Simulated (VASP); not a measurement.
# NiSO in VASP: settings compared

Aim: see how the results for NiSO move with the level of theory and the settings. Levels: PBE, r2SCAN. Tasks: single point.

Program: VASP 6.6.1. These are calculated values, not measurements. Logs are shortened: lines on timing, memory, paths and dates and some standing lists are left out, and cuts for length are marked.

### Step 1. The cell of the first run

The cell holds a slab with vacuum, 3 atoms: a = 3.414 Å, b = 3.414 Å, c = 29.097 Å, α = 90.00°, β = 90.00°, γ = 120.00°.

### Step 2. Single point, PBE

INCAR reads:

```
SYSTEM = NiSO
PREC = Accurate
ENCUT = 520
EDIFF = 1E-7
ISMEAR = -1
SIGMA = 0.02
LREAL = .False.
LASPH = .True.
NELM = 100
ALGO = Normal
ISIF = 2
LWAVE = .False.
LCHARG = .False.
LDIPOL = .True.
IDIPOL = 3
DIPOL = 0.5 0.5 0.309
GGA = PE
NBANDS = 18
```

KPOINTS reads:

```
Automatic mesh
0
Gamma
  12 12 1
  0 0 0
```

POSCAR reads:

```
NiSO
1.0
    3.4144196443      0.0000000000      0.0000000000
   -1.7072098221      2.9569741511      0.0000000000
    0.0000000000      0.0000000000     29.0965856008
Ni O S
1 1 1
Direct
    0.3333333333      0.6666666667      0.3093971110
    0.6666666667      0.3333333333      0.3383744802
    0.6666666667      0.3333333333      0.2801723390
```

Potentials or basis: VASP PAW PBE potentials, release 64 (Ni, O, S).

Started as:

```sh
cat potpaw_PBE.64/Ni/POTCAR potpaw_PBE.64/O/POTCAR potpaw_PBE.64/S/POTCAR > POTCAR
mpirun -np 1 vasp_std > vasp.out
```

OUTCAR:

```text
SYSTEM = NiSO
   PREC = Accurate
   ENCUT = 520
   EDIFF = 1E-7
   ISMEAR = -1
   LREAL = .False.
   LASPH = .True.
   NELM = 100
   ISIF = 2
   GGA = PE

 ion  position               nearest neighbor table
   1  0.333  0.667  0.309-   2 2.14   2 2.14   2 2.14   3 2.15   3 2.15   3 2.15
   2  0.667  0.333  0.338-   3 1.69   1 2.14   1 2.14   1 2.14
   3  0.667  0.333  0.280-   2 1.69   1 2.15   1 2.15   1 2.15

  LATTYP: Found a hexagonal cell.
 ALAT       =     3.4144196443
 C/A-ratio  =     8.5216782446

  Lattice vectors:

 A1 = (   3.4144196443,   0.0000000000,   0.0000000000)
 A2 = (  -1.7072098221,   2.9569741511,   0.0000000000)
 A3 = (   0.0000000000,   0.0000000000,  29.0965856008)

Analysis of symmetry for initial positions (statically):
=====================================================================
 Subroutine PRICEL returns:
 Original cell was already a primitive cell.

 Routine SETGRP: Setting up the symmetry group for a
 hexagonal supercell.

 Subroutine GETGRP returns: Found  6 space group operations
 (whereof  6 operations were pure point group operations)
 out of a pool of 24 trial point group operations.

The static configuration has the point symmetry C_3v.

Analysis of symmetry for dynamics (positions and initial velocities):
=====================================================================
 Subroutine PRICEL returns:
 Original cell was already a primitive cell.

 Routine SETGRP: Setting up the symmetry group for a
 hexagonal supercell.

 Subroutine GETGRP returns: Found  6 space group operations
 (whereof  6 operations were pure point group operations)
 out of a pool of 24 trial point group operations.

The dynamic configuration has the point symmetry C_3v.

 Subroutine INISYM returns: Found  6 space group operations
 (whereof  6 operations are pure point group operations),
 and found     1 'primitive' translations

----------------------------------------------------------------------------------------

                                     Primitive cell

  volume of cell :     293.7693

  direct lattice vectors                    reciprocal lattice vectors
     3.414419644  0.000000000  0.000000000     0.292875541  0.169091772  0.000000000
    -1.707209822  2.956974151  0.000000000     0.000000000  0.338183545  0.000000000
     0.000000000  0.000000000 29.096585601     0.000000000  0.000000000  0.034368294

  length of vectors
     3.414419644  3.414419644 29.096585601     0.338183545  0.338183545  0.034368294

  position of ions in fractional coordinates (direct lattice)
     0.333333333  0.666666667  0.309397111
     0.666666667  0.333333333  0.338374480
     0.666666667  0.333333333  0.280172339

  ion indices of the primitive-cell ions
   primitive index   ion index
                 1           1
                 2           2
                 3           3

----------------------------------------------------------------------------------------

 KPOINTS: Automatic mesh

Automatic generation of k-mesh.
 Grid dimensions read from file:
 generate k-points for:   12   12    1

 Generating k-lattice:

  Cartesian coordinates                     Fractional coordinates (reciprocal lattice)
     0.024406295  0.014090981  0.000000000     0.083333333  0.000000000  0.000000000
     0.000000000  0.028181962  0.000000000     0.000000000  0.083333333  0.000000000
     0.000000000  0.000000000  0.034368294     0.000000000  0.000000000  1.000000000

  Length of vectors
     0.028181962  0.028181962  0.034368294

  Shift w.r.t. Gamma in fractional coordinates (k-lattice)
     0.000000000  0.000000000  0.000000000

 Subroutine IBZKPT returns following result:
 ===========================================

 Found     19 irreducible k-points:

 Following reciprocal coordinates:
            Coordinates               Weight
  0.000000  0.000000  0.000000      1.000000
  0.083333  0.000000  0.000000      6.000000
  0.166667  0.000000  0.000000      6.000000
  0.250000  0.000000  0.000000      6.000000
  0.333333  0.000000  0.000000      6.000000
  0.416667  0.000000  0.000000      6.000000
[... 11 lines left out ...]
  0.333333  0.250000  0.000000     12.000000
  0.333333  0.333333  0.000000      2.000000
   k-points           NKPTS =     19   k-points in BZ     NKDIM =     19   number of bands    NBANDS=     18
   number of dos      NEDOS =    301   number of ions     NIONS =      3
   total plane-waves  NPLWV = 169344
   dimension x,y,z NGX =    28 NGY =   28 NGZ =  216
   dimension x,y,z NGXF=    56 NGYF=   56 NGZF=  432
   ions per type =               1   1   1
   NGX,Y,Z   is equivalent  to a cutoff of  13.63, 13.63, 12.34 a.u.
   NGXF,Y,Z  is equivalent  to a cutoff of  27.27, 27.27, 24.68 a.u.
 SYSTEM =  NiSO
   PREC   = accura    normal or accurate (medium, high low for compatibility)
   ISTART =      0    job   : 0-new  1-cont  2-samecut
   ICHARG =      2    charge: 1-file 2-atom 10-const
   ISPIN  =      1    spin polarized calculation?
   LNONCOLLINEAR =      F non collinear calculations
   LSORBIT =      F    spin-orbit coupling
   LASPH  =      T    aspherical Exc in radial PAW
   ENCUT  =  520.0 eV  38.22 Ry    6.18 a.u.   6.35  6.35 54.10*2*pi/ulx,y,z
   NELM   =    100;   NELMIN=  2; NELMDL= -5     # of ELM steps
   EDIFF  = 0.1E-06   stopping-criterion for ELM
   LREAL  =      F    real-space projection
   EDIFFG = 0.1E-05   stopping-criterion for IOM
   NSW    =      0    number of steps for IOM
   IBRION =     -1    ionic relax: 0-MD 1-quasi-New 2-CG
   NFREE  =      0    steps in history (QN), initial steepest desc. (CG)
   ISIF   =      2    stress and relaxation
   ISYM   =      2    0-nonsym 1-usesym 2-fastsym
   POTIM  = 0.5000    time-step for ionic-motion
   TEBEG  =    0.0;   TEEND  =   0.0 temperature during run
   PSTRESS=    0.0 pullay stress
   NELECT =      22.0000    total number of electrons
   NUPDOWN=      -1.0000    fix difference up-down
   EMIN   =  10.00;   EMAX   =-10.00  energy-range for DOS
   EFERMI =   0.00;   METHOD = LEGACY
   ISMEAR =    -1;   SIGMA  =   0.02  broadening in eV -4-tet -1-fermi 0-gaus
   EFERMI_NEDOS =   21; number of points for ismear=-14 and -15
   IALGO  =     38    algorithm
   IMIX   =      4    mixing-type and parameters
     AMIX     =   0.40;   BMIX     =  1.00
     AMIX_MAG =   1.60;   BMIX_MAG =  1.00
  volume/ion in A,a.u.               =      97.92       660.82
  Fermi-wavevector in a.u.,A,eV,Ry     =   0.690049  1.304004  6.478663  0.476168
  Thomas-Fermi vector in A             =   1.771308
   LORBIT       =      0    0 simple, 1 ext, 2 COOP (PROOUT), +10 PAW based schemes
   GGA     = PE    functional components
   LHFCALC =     F    Hartree Fock is set to
   AEXX    =    0.0000 exact exchange contribution
   IVDW    =     0    specifies the selected vdW correction
   LEPSILON=     F    determine dielectric tensor
   LRPA    =     F    only Hartree local field effects (RPA)
 non-spin polarized calculation
  energy-cutoff  :      520.00
  volume of cell :      293.77
 maximum number of plane-waves:      7959
 NGX is ok and might be reduce to    28
   NGX = 13   NGY = 13   NGZ =109

 dipolmoment           0.000000      0.000000     -0.000000 electrons x Angstroem

 number of electron      22.0000002 magnetization

 dipolmoment           0.000000      0.000000      0.093878 electrons x Angstroem

 Free energy of the ion-electron system (eV)
  ---------------------------------------------------
  ext. energy  EPLUGINS =         0.00000000
  ---------------------------------------------------
  free energy    TOTEN  =       -14.96478948 eV

  energy without entropy =      -14.96478796  energy(sigma->0) =      -14.96478872

 E-fermi :  -2.9112     XC(G=0):  -1.8557

 val. band max:       -3.1127458710   @ k =   0.0000   0.0000   0.0000
 cond. band min:      -2.7060250159   @ k =   0.3333   0.3333   0.0000
 fundamental gap:      0.4067208551
 Fermi energy:        -2.9112346777

 k-point     1 :       0.0000    0.0000    0.0000
  band No.  band energies     occupation
      1     -24.6741      2.00000
      2     -17.0059      2.00000
      3     -10.0083      2.00000
      4      -9.6599      2.00000
      5      -9.6599      2.00000
      6      -6.4987      2.00000
[... 10 lines left out ...]
     17       1.8446      0.00000
     18       2.1004      0.00000

 k-point     2 :       0.0833    0.0000    0.0000
  band No.  band energies     occupation
      1     -24.6533      2.00000
      2     -16.9664      2.00000
      3     -10.0437      2.00000
      4      -9.7003      2.00000
      5      -9.6354      2.00000
      6      -6.5509      2.00000
[... 10 lines left out ...]
     17       2.0028      0.00000
     18       2.2234      0.00000

 k-point     3 :       0.1667    0.0000    0.0000
  band No.  band energies     occupation
      1     -24.5962      2.00000
      2     -16.8534      2.00000
      3     -10.2461      2.00000
      4      -9.6910      2.00000
      5      -9.5666      2.00000
      6      -6.6852      2.00000
[... 10 lines left out ...]
     17       2.3843      0.00000
     18       2.5811      0.00000

 k-point     4 :       0.2500    0.0000    0.0000
  band No.  band energies     occupation
      1     -24.5172      2.00000
      2     -16.6853      2.00000
      3     -10.5907      2.00000
      4      -9.5884      2.00000
      5      -9.4675      2.00000
      6      -6.8527      2.00000
[... 10 lines left out ...]
     17       2.8420      0.00000
     18       3.0435      0.00000

 k-point     5 :       0.3333    0.0000    0.0000
  band No.  band energies     occupation
      1     -24.4373      2.00000
      2     -16.4972      2.00000
      3     -10.9461      2.00000
      4      -9.4661      2.00000
      5      -9.3613      2.00000
      6      -7.0384      2.00000
[... 10 lines left out ...]
     17       3.3570      0.00000
     18       3.6198      0.00000

 k-point     6 :       0.4167    0.0000    0.0000
  band No.  band energies     occupation
      1     -24.3781      2.00000
      2     -16.3433      2.00000
      3     -11.2134      2.00000
      4      -9.3741      2.00000
      5      -9.2783      2.00000
      6      -7.2193      2.00000
[... 10 lines left out ...]
     17       4.0234      0.00000
     18       4.3242      0.00000

 k-point     7 :       0.5000    0.0000    0.0000
  band No.  band energies     occupation
      1     -24.3563      2.00000
      2     -16.2828      2.00000
      3     -11.3138      2.00000
      4      -9.3408      2.00000
      5      -9.2467      2.00000
      6      -7.2881      2.00000
[... 10 lines left out ...]
     17       4.6694      0.00000
     18       5.0391      0.00000

 k-point     8 :       0.0833    0.0833    0.0000
  band No.  band energies     occupation
      1     -24.6143      2.00000
      2     -16.8901      2.00000
      3     -10.1681      2.00000
      4      -9.7044      2.00000
      5      -9.5942      2.00000
      6      -6.6686      2.00000
[... 10 lines left out ...]
     17       2.2752      0.00000
     18       2.4730      0.00000
[... 124 lines left out ...]
     17       3.7524      0.00000
     18       3.9211      0.00000

 k-point    15 :       0.3333    0.1667    0.0000
  band No.  band energies     occupation
      1     -24.3574      2.00000
      2     -16.2901      2.00000
      3     -11.0339      2.00000
      4      -9.6387      2.00000
      5      -9.2896      2.00000
      6      -7.6259      2.00000
[... 10 lines left out ...]
     17       4.3373      0.00000
     18       4.6374      0.00000

 k-point    16 :       0.4167    0.1667    0.0000
  band No.  band energies     occupation
      1     -24.3386      2.00000
      2     -16.2374      2.00000
      3     -11.0853      2.00000
      4      -9.6661      2.00000
      5      -9.2571      2.00000
      6      -7.6961      2.00000
[... 10 lines left out ...]
     17       5.0019      0.00000
     18       5.3549      0.00000

 k-point    17 :       0.2500    0.2500    0.0000
  band No.  band energies     occupation
      1     -24.3577      2.00000
      2     -16.2926      2.00000
      3     -10.9046      2.00000
      4      -9.7853      2.00000
      5      -9.2940      2.00000
      6      -7.6797      2.00000
[... 10 lines left out ...]
     17       4.4507      0.00000
     18       4.5871      0.00000

 k-point    18 :       0.3333    0.2500    0.0000
  band No.  band energies     occupation
      1     -24.3284      2.00000
      2     -16.2110      2.00000
      3     -10.8472      2.00000
      4      -9.9889      2.00000
      5      -9.2446      2.00000
      6      -7.8163      2.00000
[... 10 lines left out ...]
     17       5.0107      0.00000
     18       5.2641      0.00000

 k-point    19 :       0.3333    0.3333    0.0000
  band No.  band energies     occupation
      1     -24.3178      2.00000
      2     -16.1816      2.00000
      3     -10.6360      2.00000
      4     -10.2692      2.00000
      5      -9.2280      2.00000
      6      -7.8825      2.00000
[... 10 lines left out ...]
     17       5.7334      0.00000
     18       5.9153      0.00000

------------------------ aborting loop because EDIFF is reached ----------------------------------------

 vacuum level on the upper side and lower side of the slab       (xc-potential included)         0.816        -0.838

  FORCE on cell =-STRESS in cart. coord.  units (eV):
  Direction    XX          YY          ZZ          XY          YZ          ZX
  --------------------------------------------------------------------------------------
  -------------------------------------------------------------------------------------
  Total        1.0524370      1.0524370      0.6052546      0.0000000      0.0000000     -0.0000000
  in kB        5.7398458      5.7398458      3.3009747      0.0000000      0.0000000     -0.0000000
  external PRESSURE =       4.9268888 kB  Pullay stress =       0.0000000 kB

 VOLUME and BASIS-vectors are now :
 -----------------------------------------------------------------------------
  energy-cutoff  :      520.00
  volume of cell :      293.77
      direct lattice vectors                 reciprocal lattice vectors
     3.414419644  0.000000000  0.000000000     0.292875541  0.169091772  0.000000000
    -1.707209822  2.956974151  0.000000000     0.000000000  0.338183545  0.000000000
     0.000000000  0.000000000 29.096585601     0.000000000  0.000000000  0.034368294

 POSITION                                       TOTAL-FORCE (eV/Angst)
 -----------------------------------------------------------------------------------
     -0.00000      1.97132      9.00240        -0.000000     -0.000000     -0.035708
      1.70721      0.98566      9.84554         0.000000     -0.000000      0.395467
      1.70721      0.98566      8.15206         0.000000      0.000000     -0.359759
 -----------------------------------------------------------------------------------
    total drift:                                0.000001     -0.000001     -0.000387

  FREE ENERGIE OF THE ION-ELECTRON SYSTEM (eV)
  ---------------------------------------------------
  free  energy   TOTEN  =       -14.9647894817 eV

  energy  without entropy=      -14.9647879569  energy(sigma->0) =      -14.96478872

 vacuum level on the upper side and lower side of the slab         2.302         0.609
```

Run time: 3.9 min. Hardware: 1 thread of Oxide Virtual Turin-like, shared host; peak memory 0.41 GiB.

Results:

```
Free energy            : -14.9648 eV
Largest force          : 0.395 eV/Å
Band gap on the k mesh : 0.41 eV (least direct gap 0.79 eV)
```

Forces in eV/Å, atoms in the order of the input:
```
Ni   0.000  0.000 -0.036
O    0.000  0.000  0.395
S    0.000  0.000 -0.360
```

Caveat: the run has no spin polarisation.

### Step 3. Single point, PBE (strain +2.0%)

INCAR reads:

```
ALGO     = Normal         # electronic algorithm
DIPOL    = 0.5 0.5 0.309
EDIFF    = 1E-6           # SCF threshold, eV
ENCUT    = 520            # plane-wave cutoff, eV
GGA      = PE             # functional
IDIPOL   = 3            
ISIF     = 2              # what is computed and relaxed
ISMEAR   = -1             # smearing method
LASPH    = True           # aspherical terms in the spheres
LCHARG   = False          # write CHGCAR
LDIPOL   = True         
LREAL    = False          # projectors in reciprocal space
LWAVE    = False          # write WAVECAR
NBANDS   = 18             # bands
NELM     = 60             # most SCF steps
PREC     = Accurate       # precision mode
SIGMA    = 0.02           # smearing width, eV
```

KPOINTS reads:

```
k-points
0
Gamma
  12 12 1
```

POSCAR reads:

```
NiSO
1.0
    3.4827080371      0.0000000000      0.0000000000
   -1.7413540185      3.0161136341      0.0000000000
    0.0000000000      0.0000000000     29.0965856008
Ni O S
1 1 1
Direct
    0.3333333333      0.6666666667      0.3089145960
    0.6666666667      0.3333333333      0.3382110652
    0.6666666667      0.3333333333      0.2808182690
```

Potentials or basis: VASP PAW PBE potentials, release 64 (Ni, O, S).

Started as:

```sh
cat potpaw_PBE.64/Ni/POTCAR potpaw_PBE.64/O/POTCAR potpaw_PBE.64/S/POTCAR > POTCAR
mpirun -np 1 vasp_std > vasp.out
```

Wall time 2.6 min (1 thread of Oxide Virtual Turin-like, shared host); peak memory 0.41 GiB.

Results (log left out):

```yaml
Free_energy: -14.9793 eV
Largest_force: 0.404 eV/Å
Band_gap_on_the_k_mesh: 0.27 eV (least direct gap 0.70 eV)
```

Forces on the atoms (eV/Å):
```
Ni   0.000  0.000 -0.045
O    0.000  0.000  0.404
S    0.000  0.000 -0.359
```

Levels at points of the mesh, in eV from the valence-band top:
```csv
k point,band 8,band 9,band 10,band 11,band 12,band 13,band 14,band 15
"(0.00, 0.00, 0.00)",-1.88,-0.97,-0.97,0.00,0.75,0.75,2.93,3.82
"(0.50, 0.00, 0.00)",-2.19,-2.13,-1.66,-1.33,0.57,2.01,4.91,6.06
```

Caveat: the cell differs from its parent crystal (strain +2.0%); the run has no spin polarisation.

(Continued in part 2 of 2.)
